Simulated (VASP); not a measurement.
# GaN (Fm-3m) in VASP: further runs

The runs below take GaN through single point, with r2SCAN.

Everything below comes from runs of VASP 6.6.1. Logs are shortened: lines on timing, memory, paths and dates and some standing lists are left out, and cuts for length are marked.

## 1. The cell of the first run

Symmetry: Fm-3m, No. 225, cubic system. Conventional cell: a = 4.270 Å, b = 4.270 Å, c = 4.270 Å, α = 90.00°, β = 90.00°, γ = 90.00°. Ga (site symmetry m-3m) has 6 N at 2.14 Å within 2.8 Å. Within 2.8 Å of N (site symmetry m-3m) lie 6 Ga at 2.14 Å.

## 2. Single point, r2SCAN

File POSCAR:

```
GaN
1.0
    0.0000000000      2.1352350000      2.1352350000
    2.1352350000      0.0000000000      2.1352350000
    2.1352350000      2.1352350000      0.0000000000
Ga N
1 1
Direct
    0.0000000000      0.0000000000      0.0000000000
    0.5000000000      0.5000000000      0.5000000000
```

File INCAR.step1:

```
SYSTEM = GaN
PREC     = Accurate       ! precision mode
ENCUT    = 1460           ! plane-wave cutoff, eV
ISMEAR   = 0              ! smearing method
SIGMA    = 0.05           ! smearing width, eV
LREAL    = .False.        ! projectors in reciprocal space
LASPH    = .True.         ! aspherical terms in the spheres
NELM     = 120            ! most SCF steps
NBANDS   = 16             ! bands
GGA      = PE             ! functional
ALGO     = Normal         ! electronic algorithm
EDIFF    = 1E-5           ! SCF threshold, eV
LWAVE    = .True.         ! write WAVECAR
LCHARG   = .False.        ! write CHGCAR
GGA_COMPAT= .False.
```

File INCAR.step2:

```
SYSTEM = GaN
PREC     = Accurate       ! precision mode
ENCUT    = 1460           ! plane-wave cutoff, eV
EDIFF    = 1E-6           ! SCF threshold, eV
ISMEAR   = 0              ! smearing method
SIGMA    = 0.05           ! smearing width, eV
LREAL    = .False.        ! projectors in reciprocal space
LASPH    = .True.         ! aspherical terms in the spheres
NELM     = 120            ! most SCF steps
ALGO     = Normal         ! electronic algorithm
ISIF     = 2              ! what is computed and relaxed
LWAVE    = .False.        ! write WAVECAR
LCHARG   = .False.        ! write CHGCAR
METAGGA  = R2SCAN         ! meta-GGA
LMIXTAU  = .True.       
NBANDS   = 16             ! bands
ISTART   = 1            
GGA_COMPAT= .False.
```

File KPOINTS:

```
Automatic mesh
0
Gamma
  12 12 12
  0 0 0
```

Potentials or basis: VASP PAW PBE potentials, release 64 (Ga_d, N_h).

On the command line:

```sh
$ cat potpaw_PBE.64/Ga_d/POTCAR potpaw_PBE.64/N_h/POTCAR > POTCAR
$ cp INCAR.step1 INCAR
$ mpirun -np 1 vasp_std > vasp.out
$ cp INCAR.step2 INCAR
$ mpirun -np 1 vasp_std > vasp.out
```

OUTCAR:

```text
SYSTEM = GaN
   PREC = Accurate
   ENCUT = 1460
   EDIFF = 1E-6
   ISMEAR = 0
   LREAL = .False.
   LASPH = .True.
   NELM = 120
   ISIF = 2
   METAGGA = R2SCAN
   ISTART = 1

 ion  position               nearest neighbor table
   1  0.000  0.000  0.000-   2 2.14   2 2.14   2 2.14   2 2.14   2 2.14   2 2.14
   2  0.500  0.500  0.500-   1 2.14   1 2.14   1 2.14   1 2.14   1 2.14   1 2.14

  LATTYP: Found a face centered cubic cell.
 ALAT       =     4.2704700000

  Lattice vectors:

 A1 = (   0.0000000000,   2.1352350000,   2.1352350000)
 A2 = (   2.1352350000,   0.0000000000,   2.1352350000)
 A3 = (   2.1352350000,   2.1352350000,   0.0000000000)

Analysis of symmetry for initial positions (statically):
=====================================================================
 Subroutine PRICEL returns:
 Original cell was already a primitive cell.

 Routine SETGRP: Setting up the symmetry group for a
 face centered cubic supercell.

 Subroutine GETGRP returns: Found 48 space group operations
 (whereof 48 operations were pure point group operations)
 out of a pool of 48 trial point group operations.

The static configuration has the point symmetry O_h .

Analysis of symmetry for dynamics (positions and initial velocities):
=====================================================================
 Subroutine PRICEL returns:
 Original cell was already a primitive cell.

 Routine SETGRP: Setting up the symmetry group for a
 face centered cubic supercell.

 Subroutine GETGRP returns: Found 48 space group operations
 (whereof 48 operations were pure point group operations)
 out of a pool of 48 trial point group operations.

The dynamic configuration has the point symmetry O_h .

 Subroutine INISYM returns: Found 48 space group operations
 (whereof 48 operations are pure point group operations),
 and found     1 'primitive' translations

----------------------------------------------------------------------------------------

                                     Primitive cell

  volume of cell :      19.4700

  direct lattice vectors                    reciprocal lattice vectors
     0.000000000  2.135235000  2.135235000    -0.234166263  0.234166263  0.234166263
     2.135235000  0.000000000  2.135235000     0.234166263 -0.234166263  0.234166263
     2.135235000  2.135235000  0.000000000     0.234166263  0.234166263 -0.234166263

  length of vectors
     3.019678296  3.019678296  3.019678296     0.405587864  0.405587864  0.405587864

  position of ions in fractional coordinates (direct lattice)
     0.000000000  0.000000000  0.000000000
     0.500000000  0.500000000  0.500000000

  ion indices of the primitive-cell ions
   primitive index   ion index
                 1           1
                 2           2

----------------------------------------------------------------------------------------

 KPOINTS: Automatic mesh

Automatic generation of k-mesh.
 Grid dimensions read from file:
 generate k-points for:   12   12   12

 Generating k-lattice:

  Cartesian coordinates                     Fractional coordinates (reciprocal lattice)
    -0.019513855  0.019513855  0.019513855     0.083333333  0.000000000  0.000000000
     0.019513855 -0.019513855  0.019513855     0.000000000  0.083333333  0.000000000
     0.019513855  0.019513855 -0.019513855     0.000000000  0.000000000  0.083333333

  Length of vectors
     0.033798989  0.033798989  0.033798989

  Shift w.r.t. Gamma in fractional coordinates (k-lattice)
     0.000000000  0.000000000  0.000000000

 Subroutine IBZKPT returns following result:
 ===========================================

 Found     72 irreducible k-points:

 Following reciprocal coordinates:
            Coordinates               Weight
  0.000000  0.000000  0.000000      1.000000
  0.083333  0.000000  0.000000      8.000000
  0.166667  0.000000  0.000000      8.000000
  0.250000  0.000000  0.000000      8.000000
  0.333333  0.000000  0.000000      8.000000
  0.416667  0.000000  0.000000      8.000000
[... 16 lines left out ...]
  0.500000  0.166667  0.000000     24.000000
 -0.416667  0.166667  0.000000     24.000000
 [... further k-points ...]
   k-points           NKPTS =     72   k-points in BZ     NKDIM =     72   number of bands    NBANDS=     16
   number of dos      NEDOS =    301   number of ions     NIONS =      2
   total plane-waves  NPLWV =  64000
   dimension x,y,z NGX =    40 NGY =   40 NGZ =   40
   dimension x,y,z NGXF=    80 NGYF=   80 NGZF=   80
   ions per type =               1   1
   NGX,Y,Z   is equivalent  to a cutoff of  22.02, 22.02, 22.02 a.u.
   NGXF,Y,Z  is equivalent  to a cutoff of  44.04, 44.04, 44.04 a.u.
 SYSTEM =  GaN
   PREC   = accura    normal or accurate (medium, high low for compatibility)
   ISTART =      1    job   : 0-new  1-cont  2-samecut
   ICHARG =      0    charge: 1-file 2-atom 10-const
   ISPIN  =      1    spin polarized calculation?
   LNONCOLLINEAR =      F non collinear calculations
   LSORBIT =      F    spin-orbit coupling
   LASPH  =      T    aspherical Exc in radial PAW
   ENCUT  = 1460.0 eV 107.31 Ry   10.36 a.u.   9.41  9.41  9.41*2*pi/ulx,y,z
   NELM   =    120;   NELMIN=  2; NELMDL=  0     # of ELM steps
   EDIFF  = 0.1E-05   stopping-criterion for ELM
   LREAL  =      F    real-space projection
   EDIFFG = 0.1E-04   stopping-criterion for IOM
   NSW    =      0    number of steps for IOM
   IBRION =     -1    ionic relax: 0-MD 1-quasi-New 2-CG
   NFREE  =      0    steps in history (QN), initial steepest desc. (CG)
   ISIF   =      2    stress and relaxation
   ISYM   =      2    0-nonsym 1-usesym 2-fastsym
   POTIM  = 0.5000    time-step for ionic-motion
   TEBEG  =    0.0;   TEEND  =   0.0 temperature during run
   PSTRESS=    0.0 pullay stress
   NELECT =      18.0000    total number of electrons
   NUPDOWN=      -1.0000    fix difference up-down
   EMIN   =  10.00;   EMAX   =-10.00  energy-range for DOS
   EFERMI =   0.00;   METHOD = LEGACY
   ISMEAR =     0;   SIGMA  =   0.05  broadening in eV -4-tet -1-fermi 0-gaus
   EFERMI_NEDOS =   21; number of points for ismear=-14 and -15
   IALGO  =     38    algorithm
   IMIX   =      4    mixing-type and parameters
     AMIX     =   0.40;   BMIX     =  1.00
     AMIX_MAG =   1.60;   BMIX_MAG =  1.00
  volume/ion in A,a.u.               =       9.74        65.70
  Fermi-wavevector in a.u.,A,eV,Ry     =   1.594814  3.013761 34.605481  2.543431
  Thomas-Fermi vector in A             =   2.692830
   LORBIT       =      0    0 simple, 1 ext, 2 COOP (PROOUT), +10 PAW based schemes
   METAGGA = R2SCAN    functional components
   LHFCALC =     F    Hartree Fock is set to
   AEXX    =    0.0000 exact exchange contribution
   IVDW    =     0    specifies the selected vdW correction
   LEPSILON=     F    determine dielectric tensor
   LRPA    =     F    only Hartree local field effects (RPA)
 non-spin polarized calculation
 Gauss-broadening in eV      SIGMA  =   0.05
  energy-cutoff  :     1460.00
  volume of cell :       19.47
 maximum number of plane-waves:      2488
 NGX is ok and might be reduce to    40

 number of electron      18.0000000 magnetization

 Free energy of the ion-electron system (eV)
  ---------------------------------------------------
  ext. energy  EPLUGINS =         0.00000000
  ---------------------------------------------------
  free energy    TOTEN  =       -20.96484259 eV

  energy without entropy =      -20.96484259  energy(sigma->0) =      -20.96484259

 E-fermi :   7.9594     XC(G=0): -13.9670

 val. band max:        7.6384312898   @ k =  -0.1667   0.1667   0.0000
 cond. band min:       8.5287062445   @ k =   0.5000   0.5000   0.0000
 fundamental gap:      0.8902749547
 Fermi energy:         7.9593808490

 k-point     1 :       0.0000    0.0000    0.0000
  band No.  band energies     occupation
      1     -10.1320      2.00000
      2      -6.7830      2.00000
      3      -6.7830      2.00000
      4      -6.7830      2.00000
      5      -6.7205      2.00000
      6      -6.7205      2.00000
[... 8 lines left out ...]
     15      24.0833      0.00000
     16      24.0833      0.00000

 k-point     2 :       0.0833    0.0000    0.0000
  band No.  band energies     occupation
      1     -10.0001      2.00000
      2      -6.7875      2.00000
      3      -6.7770      2.00000
      4      -6.7770      2.00000
      5      -6.7291      2.00000
      6      -6.7291      2.00000
[... 8 lines left out ...]
     15      24.0741      0.00000
     16      24.1532      0.00000

 k-point     3 :       0.1667    0.0000    0.0000
  band No.  band energies     occupation
      1      -9.6147      2.00000
      2      -6.8001      2.00000
      3      -6.7939      2.00000
      4      -6.7939      2.00000
      5      -6.7191      2.00000
      6      -6.7191      2.00000
[... 8 lines left out ...]
     15      24.7662      0.00000
     16      24.7662      0.00000

 k-point     4 :       0.2500    0.0000    0.0000
  band No.  band energies     occupation
      1      -9.0110      2.00000
      2      -6.8449      2.00000
      3      -6.8449      2.00000
      4      -6.8184      2.00000
      5      -6.6767      2.00000
      6      -6.6767      2.00000
[... 8 lines left out ...]
     15      26.0657      0.00000
     16      26.0657      0.00000
[... 324 lines left out ...]
 k-point    22 :       0.4167    0.1667    0.0000
  band No.  band energies     occupation
      1      -8.2089      2.00000
      2      -6.8663      2.00000
      3      -6.8268      2.00000
      4      -6.7408      2.00000
      5      -6.5829      2.00000
      6      -6.2181      2.00000
[... 8 lines left out ...]
     15      29.2718      0.00000
     16      31.5758      0.00000

 k-point    23 :       0.5000    0.1667    0.0000
  band No.  band energies     occupation
      1      -7.9391      2.00000
      2      -6.8804      2.00000
      3      -6.8712      2.00000
      4      -6.7215      2.00000
      5      -6.5743      2.00000
      6      -5.8803      2.00000
[... 8 lines left out ...]
     15      29.2833      0.00000
     16      31.8182      0.00000

 k-point    24 :      -0.4167    0.1667    0.0000
  band No.  band energies     occupation
      1      -7.8493      2.00000
      2      -6.8992      2.00000
      3      -6.8867      2.00000
      4      -6.7244      2.00000
      5      -6.5912      2.00000
      6      -5.8378      2.00000
[... 8 lines left out ...]
     15      28.9202      0.00000
     16      29.6406      0.00000

 [... further k-points ...]

------------------------ aborting loop because EDIFF is reached ----------------------------------------

  FORCE on cell =-STRESS in cart. coord.  units (eV):
  Direction    XX          YY          ZZ          XY          YZ          ZX
  --------------------------------------------------------------------------------------
  -------------------------------------------------------------------------------------
  Total       -0.9202509     -0.9202509     -0.9202509      0.0000000     -0.0000000      0.0000000
  in kB      -75.7268323    -75.7268323    -75.7268323      0.0000000     -0.0000000      0.0000000
  external PRESSURE =     -75.7268323 kB  Pullay stress =       0.0000000 kB

 VOLUME and BASIS-vectors are now :
 -----------------------------------------------------------------------------
  energy-cutoff  :     1460.00
  volume of cell :       19.47
      direct lattice vectors                 reciprocal lattice vectors
     0.000000000  2.135235000  2.135235000    -0.234166263  0.234166263  0.234166263
     2.135235000  0.000000000  2.135235000     0.234166263 -0.234166263  0.234166263
     2.135235000  2.135235000  0.000000000     0.234166263  0.234166263 -0.234166263

 POSITION                                       TOTAL-FORCE (eV/Angst)
 -----------------------------------------------------------------------------------
      0.00000      0.00000      0.00000        -0.000000      0.000000      0.000000
      2.13524      2.13524      2.13524         0.000000     -0.000000     -0.000000
 -----------------------------------------------------------------------------------
    total drift:                                0.000000     -0.000000     -0.000000

  FREE ENERGIE OF THE ION-ELECTRON SYSTEM (eV)
  ---------------------------------------------------
  free  energy   TOTEN  =       -20.9648425881 eV

  energy  without entropy=      -20.9648425881  energy(sigma->0) =      -20.96484259
```

Run time: 5.8 min. Hardware: 1 thread of AMD EPYC 7R13 (Zen 3), shared host; peak memory 0.31 GiB.

What came out:

| Quantity | Value |
| --- | --- |
| Free energy | -20.9648 eV |
| Pressure | -7.6 GPa |
| Band gap on the k mesh | 0.89 eV (least direct gap 2.91 eV) |

Levels at points of the mesh, in eV from the valence-band top:
| k point | band 7 | band 8 | band 9 | band 10 | band 11 | band 12 |
| --- | --- | --- | --- | --- | --- | --- |
| (0.00, 0.00, 0.00) | -0.50 | -0.50 | -0.50 | 2.41 | 15.26 | 15.26 |
| (0.50, 0.00, 0.00) | -8.19 | -0.19 | -0.19 | 5.21 | 9.61 | 9.61 |
| (0.50, 0.50, 0.00) | -6.99 | -3.01 | -3.01 | 0.89 | 8.45 | 12.71 |

Caveat: the cell stands under tension; the PAW data sets were made with another functional, which shifts forces and pressure a little. A k mesh can miss the band edges.

## 3. Single point, r2SCAN

POSCAR is that of step 2.

File INCAR.step1:

```
ALGO = Normal
EDIFF = 1E-5
ENCUT = 1460
GGA = PE
GGA_COMPAT = F
ISMEAR = 0
LASPH = T
LCHARG = F
LREAL = F
LWAVE = T
NBANDS = 16
NELM = 120
PREC = Accurate
SIGMA = 0.05
```

File INCAR.step2:

```
ALGO = Normal
EDIFF = 1E-6
ENCUT = 1460
GGA_COMPAT = F
ISIF = 2
ISMEAR = 0
ISTART = 1
LASPH = T
LCHARG = F
LMIXTAU = T
LREAL = F
LWAVE = F
METAGGA = R2SCAN
NBANDS = 16
NELM = 120
PREC = Accurate
SIGMA = 0.05
```

File KPOINTS:

```
k-points
0
Gamma
  12 12 12
```

Potentials or basis: VASP PAW PBE potentials, release 64 (Ga_d, N_h).

On the command line:

```sh
$ cat potpaw_PBE.64/Ga_d/POTCAR potpaw_PBE.64/N_h/POTCAR > POTCAR
$ cp INCAR.step1 INCAR
$ mpirun -np 1 vasp_std > vasp.out
$ cp INCAR.step2 INCAR
$ mpirun -np 1 vasp_std > vasp.out
```

Run time: 4.7 min. Hardware: 1 thread of Intel Xeon Platinum 8375C at 2.90GHz (Ice Lake), shared host; peak memory 0.34 GiB.

The run converged. Its results:

```
Free energy            : -20.9648 eV
Pressure               : -7.6 GPa
Band gap on the k mesh : 0.89 eV (least direct gap 2.91 eV)
```

Levels at points of the mesh, in eV from the valence-band top:
| k point | band 7 | band 8 | band 9 | band 10 | band 11 | band 12 |
| --- | --- | --- | --- | --- | --- | --- |
| (0.00, 0.00, 0.00) | -0.50 | -0.50 | -0.50 | 2.41 | 15.26 | 15.26 |
| (0.50, 0.00, 0.00) | -8.19 | -0.19 | -0.19 | 5.21 | 9.61 | 9.61 |
| (0.50, 0.50, 0.00) | -6.99 | -3.01 | -3.01 | 0.89 | 8.45 | 12.71 |

Caveat: the cell stands under tension; the PAW data sets were made with another functional, which shifts forces and pressure a little. A k mesh can miss the band edges.
